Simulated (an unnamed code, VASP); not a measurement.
# GaSb2: VASP beside the unnamed code

File INCAR:

```
SYSTEM = GaSb2
PREC     = Accurate       ! precision mode
ENCUT    = 520            ! plane-wave cutoff, eV
EDIFF    = 1E-6           ! SCF threshold, eV
ISMEAR   = 0              ! smearing method
SIGMA    = 0.1            ! smearing width, eV
LREAL    = .FALSE.        ! projectors in reciprocal space
LASPH    = .TRUE.         ! aspherical terms in the spheres
NELM     = 100            ! most SCF steps
ALGO     = Normal         ! electronic algorithm
ISIF     = 2              ! what is computed and relaxed
LWAVE    = .FALSE.        ! write WAVECAR
LCHARG   = .FALSE.        ! write CHGCAR
GGA      = PE             ! functional
NBANDS   = 32             ! bands
```

File KPOINTS:

```
regular mesh
0
G
  4 4 2
  0 0 0
```

The input POSCAR:

```
GaSb2
1.0
    4.1030605406      0.0000000000      0.0000000000
    0.0000000000      4.1030605406      0.0000000000
    0.0000000000      0.0000000000      8.6108037533
Ga Sb
2 4
Direct
    0.5000000000      0.0000000000      0.2800000000
    0.0000000000      0.5000000000      0.7200000000
    0.0000000000      0.0000000000      0.0000000000
    0.5000000000      0.5000000000      0.0000000000
    0.5000000000      0.0000000000      0.6400000000
    0.0000000000      0.5000000000      0.3600000000
```

Input for the unnamed code:

```yaml
crystal:
  lattice:
    - [4.1030605406, 0.0, 0.0]
    - [0.0, 4.1030605406, 0.0]
    - [0.0, 0.0, 8.6108037533]
  atoms:
    - { symbol: Ga, position: [0.5, 0.0, 0.28] }
    - { symbol: Ga, position: [0.0, 0.5, 0.72] }
    - { symbol: Sb, position: [0.0, 0.0, 0.0] }
    - { symbol: Sb, position: [0.5, 0.5, 0.0] }
    - { symbol: Sb, position: [0.5, 0.0, 0.64] }
    - { symbol: Sb, position: [0.0, 0.5, 0.36] }
basis:
  ecutwfc: 420
kpoints:
  mp_grid: { grid: [4, 4, 2] }
hamiltonian:
  xc: pbe
scf:
  occupations: { method: gaussian, width: 0.1 }
  lower_state_search: "off"
output:
  forces: true
  stress: true
  eigenvalues: true
```

Alike in both runs: task single point; functional PBE; k mesh 4 × 4 × 2; occupations gaussian, width 0.1 eV; no spin polarisation.

|  | VASP | unnamed code |
| --- | --- | --- |
| version | VASP 6.6.1 | unnamed code |
| potentials or method | VASP PAW PBE potentials, release 64 (Ga_d, Sb) | scalar-relativistic, plane waves, PAW |
| plane-wave cutoff (eV) | 520 | 420 |
| valence electrons in the cell | 46 | 86 |

```tsv
	VASP	unnamed code	unnamed code less VASP
gap on the k mesh at the Fermi level (eV)	none	none	-
pressure (GPa)	4.5	4.5	+0.01
traceless stress, the component that is largest in VASP (GPa)	-1.31	-1.25	+0.058
rms of the force components (eV/Å)	0.141	0.141	-0.0002
```

Atom by atom the forces differ by 0.000 eV/Å (rms over components). A gap of «none» marks a metal or a gap that the smearing closes. VASP's potentials hold 46 valence electrons a cell and the unnamed code's 86, so a difference there can come from the potentials and not from the codes.

The k mesh is coarse, so the values compare programs but aren't converged. Spin-orbit coupling is off throughout.

Time and hardware:

- unnamed code: 5.2 s of wall time on 1 thread of an Intel Xeon 6975P-C (Granite Rapids), started by `dft run input.yaml --threads 1 --pin off --max-ram 2560MiB --backend cpu --events-out ev --progress --plain --runs-dir out`.

Each run was timed once on a shared host, so it is rough. A time includes anything else that the run computed. The unnamed code was a development build. These times show the scale of the cost.
